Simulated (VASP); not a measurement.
# Ru (Fm-3m) in VASP: further runs

Ru is run at these levels: PBE; tasks: single point.

Program: VASP 6.6.1. These are calculated values, not measurements. Logs are shortened: lines on timing, memory, paths and dates and some standing lists are left out, and cuts for length are marked.

### Step 1. The cell of the first run

Symmetry: Fm-3m, No. 225, cubic system. Conventional cell: a = 3.920 Å, b = 3.920 Å, c = 3.920 Å, α = 90.00°, β = 90.00°, γ = 90.00°. Ru (site symmetry m-3m) has 12 Ru at 2.77 Å within 3.7 Å.

This isn't the form of Ru at room conditions, which is hcp.

### Step 2. Single point, PBE (Nb replaced by Ru, lengths x 0.934, strained)

INCAR reads:

```
SYSTEM = Ru
ALGO = Normal
EDIFF = 1E-6
ENCUT = 500
GGA = PE
GGA_COMPAT = .False.
ISIF = 2
ISMEAR = 0
LASPH = .True.
LCHARG = .True.
LELF = .True.
LREAL = .False.
LVHAR = .True.
LWAVE = .False.
NBANDS = 13
NELM = 120
PREC = Accurate
SIGMA = 0.1
```

KPOINTS reads:

```
k-points
0
Gamma
  8 8 8
  0 0 0
```

POSCAR reads:

```
Ru
1.0
    0.0000000000      1.9600915709      1.9600915709
    1.9600915709      0.0000000000      1.9600915709
    1.9600915709      1.9600915709      0.0000000000
Ru
1
Direct
    0.0000000000      0.0000000000      0.0000000000
```

Potentials or basis: VASP PAW PBE potentials, release 64 (Ru_pv).

Launch:

```
$ cat potpaw_PBE.64/Ru_pv/POTCAR > POTCAR
$ mpirun -np 1 vasp_std > vasp.out
```

OUTCAR:

```text
SYSTEM = Ru
   EDIFF = 1E-6
   ENCUT = 500
   GGA = PE
   ISIF = 2
   ISMEAR = 0
   LASPH = .True.
   LREAL = .False.
   NELM = 120
   PREC = Accurate

 ion  position               nearest neighbor table
   1  0.000  0.000  0.000-

  LATTYP: Found a face centered cubic cell.
 ALAT       =     3.9201831418

  Lattice vectors:

 A1 = (   0.0000000000,   1.9600915709,   1.9600915709)
 A2 = (   1.9600915709,   0.0000000000,   1.9600915709)
 A3 = (   1.9600915709,   1.9600915709,   0.0000000000)

Analysis of symmetry for initial positions (statically):
=====================================================================
 Subroutine PRICEL returns:
 Original cell was already a primitive cell.

 Routine SETGRP: Setting up the symmetry group for a
 face centered cubic supercell.

 Subroutine GETGRP returns: Found 48 space group operations
 (whereof 48 operations were pure point group operations)
 out of a pool of 48 trial point group operations.

The static configuration has the point symmetry O_h .

Analysis of symmetry for dynamics (positions and initial velocities):
=====================================================================
 Subroutine PRICEL returns:
 Original cell was already a primitive cell.

 Routine SETGRP: Setting up the symmetry group for a
 face centered cubic supercell.

 Subroutine GETGRP returns: Found 48 space group operations
 (whereof 48 operations were pure point group operations)
 out of a pool of 48 trial point group operations.

The dynamic configuration has the point symmetry O_h .

 Subroutine INISYM returns: Found 48 space group operations
 (whereof 48 operations are pure point group operations),
 and found     1 'primitive' translations

----------------------------------------------------------------------------------------

                                     Primitive cell

  volume of cell :      15.0612

  direct lattice vectors                    reciprocal lattice vectors
     0.000000000  1.960091571  1.960091571    -0.255090123  0.255090123  0.255090123
     1.960091571  0.000000000  1.960091571     0.255090123 -0.255090123  0.255090123
     1.960091571  1.960091571  0.000000000     0.255090123  0.255090123 -0.255090123

  length of vectors
     2.771988083  2.771988083  2.771988083     0.441829054  0.441829054  0.441829054

  position of ions in fractional coordinates (direct lattice)
     0.000000000  0.000000000  0.000000000

  ion indices of the primitive-cell ions
   primitive index   ion index
                 1           1

----------------------------------------------------------------------------------------

 KPOINTS: k-points

Automatic generation of k-mesh.
 Grid dimensions read from file:
 generate k-points for:    8    8    8

 Generating k-lattice:

  Cartesian coordinates                     Fractional coordinates (reciprocal lattice)
    -0.031886265  0.031886265  0.031886265     0.125000000  0.000000000  0.000000000
     0.031886265 -0.031886265  0.031886265     0.000000000  0.125000000  0.000000000
     0.031886265  0.031886265 -0.031886265     0.000000000  0.000000000  0.125000000

  Length of vectors
     0.055228632  0.055228632  0.055228632

  Shift w.r.t. Gamma in fractional coordinates (k-lattice)
     0.000000000  0.000000000  0.000000000

 Subroutine IBZKPT returns following result:
 ===========================================

 Found     29 irreducible k-points:

 Following reciprocal coordinates:
            Coordinates               Weight
  0.000000  0.000000  0.000000      1.000000
  0.125000  0.000000  0.000000      8.000000
  0.250000  0.000000  0.000000      8.000000
  0.375000  0.000000  0.000000      8.000000
  0.500000  0.000000  0.000000      4.000000
  0.125000  0.125000  0.000000      6.000000
[... 16 lines left out ...]
  0.500000  0.250000  0.125000     48.000000
 -0.375000  0.250000  0.125000     24.000000
 [... further k-points ...]
   k-points           NKPTS =     29   k-points in BZ     NKDIM =     29   number of bands    NBANDS=     13
   number of dos      NEDOS =    301   number of ions     NIONS =      1
   total plane-waves  NPLWV =   8000
   dimension x,y,z NGX =    20 NGY =   20 NGZ =   20
   dimension x,y,z NGXF=    40 NGYF=   40 NGZF=   40
   ions per type =               1
   NGX,Y,Z   is equivalent  to a cutoff of  11.99, 11.99, 11.99 a.u.
   NGXF,Y,Z  is equivalent  to a cutoff of  23.99, 23.99, 23.99 a.u.
 SYSTEM =  Ru
   PREC   = accura    normal or accurate (medium, high low for compatibility)
   ISTART =      0    job   : 0-new  1-cont  2-samecut
   ICHARG =      2    charge: 1-file 2-atom 10-const
   ISPIN  =      1    spin polarized calculation?
   LNONCOLLINEAR =      F non collinear calculations
   LSORBIT =      F    spin-orbit coupling
   LASPH  =      T    aspherical Exc in radial PAW
   ENCUT  =  500.0 eV  36.75 Ry    6.06 a.u.   5.05  5.05  5.05*2*pi/ulx,y,z
   NELM   =    120;   NELMIN=  2; NELMDL= -5     # of ELM steps
   EDIFF  = 0.1E-05   stopping-criterion for ELM
   LREAL  =      F    real-space projection
   EDIFFG = 0.1E-04   stopping-criterion for IOM
   NSW    =      0    number of steps for IOM
   IBRION =     -1    ionic relax: 0-MD 1-quasi-New 2-CG
   NFREE  =      0    steps in history (QN), initial steepest desc. (CG)
   ISIF   =      2    stress and relaxation
   ISYM   =      2    0-nonsym 1-usesym 2-fastsym
   POTIM  = 0.5000    time-step for ionic-motion
   TEBEG  =    0.0;   TEEND  =   0.0 temperature during run
   PSTRESS=    0.0 pullay stress
   NELECT =      14.0000    total number of electrons
   NUPDOWN=      -1.0000    fix difference up-down
   EMIN   =  10.00;   EMAX   =-10.00  energy-range for DOS
   EFERMI =   0.00;   METHOD = LEGACY
   ISMEAR =     0;   SIGMA  =   0.10  broadening in eV -4-tet -1-fermi 0-gaus
   EFERMI_NEDOS =   21; number of points for ismear=-14 and -15
   IALGO  =     38    algorithm
   IMIX   =      4    mixing-type and parameters
     AMIX     =   0.40;   BMIX     =  1.00
     AMIX_MAG =   1.60;   BMIX_MAG =  1.00
  volume/ion in A,a.u.               =      15.06       101.64
  Fermi-wavevector in a.u.,A,eV,Ry     =   1.597709  3.019233 34.731261  2.552676
  Thomas-Fermi vector in A             =   2.695273
   LORBIT       =      0    0 simple, 1 ext, 2 COOP (PROOUT), +10 PAW based schemes
   GGA     = PE    functional components
   LHFCALC =     F    Hartree Fock is set to
   AEXX    =    0.0000 exact exchange contribution
   IVDW    =     0    specifies the selected vdW correction
   LEPSILON=     F    determine dielectric tensor
   LRPA    =     F    only Hartree local field effects (RPA)
 non-spin polarized calculation
 Gauss-broadening in eV      SIGMA  =   0.10
  energy-cutoff  :      500.00
  volume of cell :       15.06
 maximum number of plane-waves:       392
   NGX = 11   NGY = 11   NGZ = 11

 number of electron      14.0000003 magnetization

 Free energy of the ion-electron system (eV)
  ---------------------------------------------------
  ext. energy  EPLUGINS =         0.00000000
  ---------------------------------------------------
  free energy    TOTEN  =        -9.06649385 eV

  energy without entropy =       -9.06180569  energy(sigma->0) =       -9.06414977

 E-fermi :  10.8777     XC(G=0): -13.4808

 val. band max:       10.8437709647   @ k =   0.0000   0.0000   0.0000
 cond. band min:      11.0007745751   @ k =   0.2500   0.0000   0.0000
 fundamental gap:      0.1570036104
 Fermi energy:        10.8777457056

 k-point     1 :       0.0000    0.0000    0.0000
  band No.  band energies     occupation
      1     -31.4336      2.00000
      2     -31.4336      2.00000
      3     -31.4336      2.00000
      4       3.6646      2.00000
      5       8.7605      2.00000
      6       8.7605      2.00000
      7       8.7605      2.00000
      8      10.8438      1.36911
      9      10.8438      1.36911
     10      21.6602      0.00000
     11      26.0489      0.00000
     12      31.2238      0.00000
     13      31.2238      0.00000

 k-point     2 :       0.1250    0.0000    0.0000
  band No.  band energies     occupation
      1     -31.5475      2.00000
      2     -31.4489      2.00000
      3     -31.4489      2.00000
      4       4.2424      2.00000
      5       8.5107      2.00000
      6       8.9728      2.00000
      7       8.9728      2.00000
      8      10.7385      1.95113
      9      10.7385      1.95113
     10      21.6602      0.00000
     11      26.8963      0.00000
     12      28.8820      0.00000
     13      32.1214      0.00000

 k-point     3 :       0.2500    0.0000    0.0000
  band No.  band energies     occupation
      1     -31.8168      2.00000
      2     -31.4856      2.00000
      3     -31.4856      2.00000
      4       5.4375      2.00000
      5       8.4991      2.00000
      6       9.1098      2.00000
      7       9.1098      2.00000
      8      11.0008      0.08188
      9      11.0008      0.08188
     10      21.6601      0.00000
     11      25.5362      0.00000
     12      27.7369      0.00000
     13      34.2850      0.00000
[... 305 lines left out ...]
 k-point    23 :       0.5000    0.2500    0.1250
  band No.  band energies     occupation
      1     -32.0226      2.00000
      2     -31.7084      2.00000
      3     -31.5765      2.00000
      4       6.8086      2.00000
      5       7.8492      2.00000
      6       8.3626      2.00000
      7      10.0737      2.00000
      8      11.6984      0.00000
      9      14.6659      0.00000
     10      21.6584      0.00000
     11      22.4514      0.00000
     12      26.4005      0.00000
     13      27.9992      0.00000

 k-point    24 :      -0.3750    0.2500    0.1250
  band No.  band energies     occupation
      1     -32.0832      2.00000
      2     -31.7345      2.00000
      3     -31.6002      2.00000
      4       6.7586      2.00000
      5       7.6237      2.00000
      6       9.0600      2.00000
      7       9.7963      2.00000
      8      12.2311      0.00000
      9      16.6941      0.00000
     10      19.5235      0.00000
     11      21.6611      0.00000
     12      26.5213      0.00000
     13      27.2355      0.00000

 [... further k-points ...]

------------------------ aborting loop because EDIFF is reached ----------------------------------------

  FORCE on cell =-STRESS in cart. coord.  units (eV):
  Direction    XX          YY          ZZ          XY          YZ          ZX
  --------------------------------------------------------------------------------------
  -------------------------------------------------------------------------------------
  Total       -2.0553128     -2.0553128     -2.0553128     -0.0000000      0.0000000      0.0000000
  in kB     -218.6399044   -218.6399044   -218.6399044     -0.0000000      0.0000000      0.0000000
  external PRESSURE =    -218.6399044 kB  Pullay stress =       0.0000000 kB

 VOLUME and BASIS-vectors are now :
 -----------------------------------------------------------------------------
  energy-cutoff  :      500.00
  volume of cell :       15.06
      direct lattice vectors                 reciprocal lattice vectors
     0.000000000  1.960091571  1.960091571    -0.255090123  0.255090123  0.255090123
     1.960091571  0.000000000  1.960091571     0.255090123 -0.255090123  0.255090123
     1.960091571  1.960091571  0.000000000     0.255090123  0.255090123 -0.255090123

 POSITION                                       TOTAL-FORCE (eV/Angst)
 -----------------------------------------------------------------------------------
      0.00000      0.00000      0.00000         0.000000     -0.000000      0.000000
 -----------------------------------------------------------------------------------
    total drift:                               -0.000000     -0.000000     -0.000000

  FREE ENERGIE OF THE ION-ELECTRON SYSTEM (eV)
  ---------------------------------------------------
  free  energy   TOTEN  =        -9.0664938513 eV

  energy  without entropy=       -9.0618056907  energy(sigma->0) =       -9.06414977
```

It took 5.8 s on 1 thread of AMD EPYC 7R13 (Zen 3), shared host; peak memory 0.09 GiB.

Results:

| Property | Result |
| --- | --- |
| Free energy | -9.0665 eV |
| Pressure | -21.9 GPa |
| Band gap on the k mesh | zero (bands 7 and 8 overlap by 2.64 eV) |

Levels at points of the mesh, in eV from the Fermi level:
```csv
k point,band 5,band 6,band 7,band 8,band 9,band 10
"(0.00, 0.00, 0.00)",-2.12,-2.12,-2.12,-0.03,-0.03,10.78
"(0.50, 0.00, 0.00)",-2.22,-2.22,1.06,1.56,1.56,8.94
"(0.50, 0.50, 0.00)",-4.99,1.51,1.99,1.99,3.45,10.78
```

Caveat: the cell differs from its parent crystal (Nb replaced by Ru, lengths x 0.934, strained); the cell stands under tension; an empty level that is flat over the whole mesh can mark a ghost state of the potentials, or a narrow d or f band.

### Step 3. Single point, PBE (Nb replaced by Ru, lengths x 0.934, strained)

INCAR reads:

```
SYSTEM = Ru
PREC = Accurate
ENCUT = 500
EDIFF = 1E-6
ISMEAR = 0
SIGMA = 0.1
LREAL = .False.
LASPH = .True.
NELM = 120
ALGO = Normal
ISIF = 2
LWAVE = .False.
LCHARG = .False.
GGA = PE
NBANDS = 13
GGA_COMPAT = .False.
```

KPOINTS reads:

```
Automatic mesh
0
Gamma
  18 18 18
  0 0 0
```

POSCAR is that of step 2.

Potentials or basis: VASP PAW PBE potentials, release 64 (Ru_pv).

Launch:

```
$ cat potpaw_PBE.64/Ru_pv/POTCAR > POTCAR
$ mpirun -np 1 vasp_std > vasp.out
```

Wall time 21 s (1 thread of AMD EPYC 7R13 (Zen 3), shared host); peak memory 0.12 GiB.

It converged, with:

```yaml
Free_energy: -9.0371 eV
Pressure: -21.3 GPa
Band_gap_on_the_k_mesh: zero (bands 7 and 8 overlap by 2.90 eV)
```

Levels at points of the mesh, in eV from the Fermi level:
| k point | band 5 | band 6 | band 7 | band 8 | band 9 | band 10 |
| --- | --- | --- | --- | --- | --- | --- |
| (0.00, 0.00, 0.00) | -2.18 | -2.18 | -2.18 | -0.09 | -0.09 | 10.70 |
| (0.50, 0.00, 0.00) | -2.27 | -2.27 | 1.01 | 1.49 | 1.49 | 8.88 |
| (0.50, 0.50, 0.00) | -5.05 | 1.45 | 1.93 | 1.93 | 3.40 | 10.70 |

Caveat: the cell differs from its parent crystal (Nb replaced by Ru, lengths x 0.934, strained); the cell stands under tension.

The gap in the log of VASP goes by the Fermi energy; the results here count the filled bands.